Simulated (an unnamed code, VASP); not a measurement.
La3N: VASP beside the unnamed code

```
CELL_PARAMETERS angstrom
4.65101 0.00000 0.00000
0.00000 4.65101 0.00000
0.00000 0.00000 6.82487
ATOMIC_POSITIONS crystal
La 0.50000 0.00000 0.10025
La 0.00000 0.50000 0.10025
La 0.50000 0.50000 0.64989
N 0.50000 0.50000 0.97898
```

Alike in both runs: functional PBE; k mesh 4 × 4 × 2; occupations gaussian, width 0.1 eV; no spin polarisation.

The unnamed code relaxed the structure, and its values are those at the end. VASP's run is a single point on that final structure, the one shown.

|  | VASP | unnamed code |
| --- | --- | --- |
| version | VASP 6.6.1 | unnamed code |
| potentials or method | VASP PAW PBE potentials, release 64 (La, N) | scalar-relativistic, plane waves, PAW |
| plane-wave cutoff (eV) | 520 | 420 |
| valence electrons in the cell | 38 | 38 |

```csv
,VASP,unnamed code,unnamed code less VASP
gap on the k mesh at the Fermi level (eV),none,none,-
pressure (GPa),0.1,0.1,+0.05
rms of the force components (eV/Å),0.009,0.006,-0.0038
```

A gap of «none» marks a metal or a gap that the smearing closes.

The k mesh is coarse, so the values compare programs but aren't converged. Neither program's run includes spin-orbit coupling.

Run times:

- unnamed code: 48 s of wall time on 1 thread of an Arm Neoverse V2, started by `dft run input.yaml --threads 1 --pin off --max-ram 2560MiB --backend cpu --events-out ev --progress --plain --runs-dir out`.

Each run was timed once on a host shared with other jobs, which can slow it. The unnamed code's time covers its whole relaxation, of 12 steps. The unnamed code was a development build. These times show the scale of the cost.
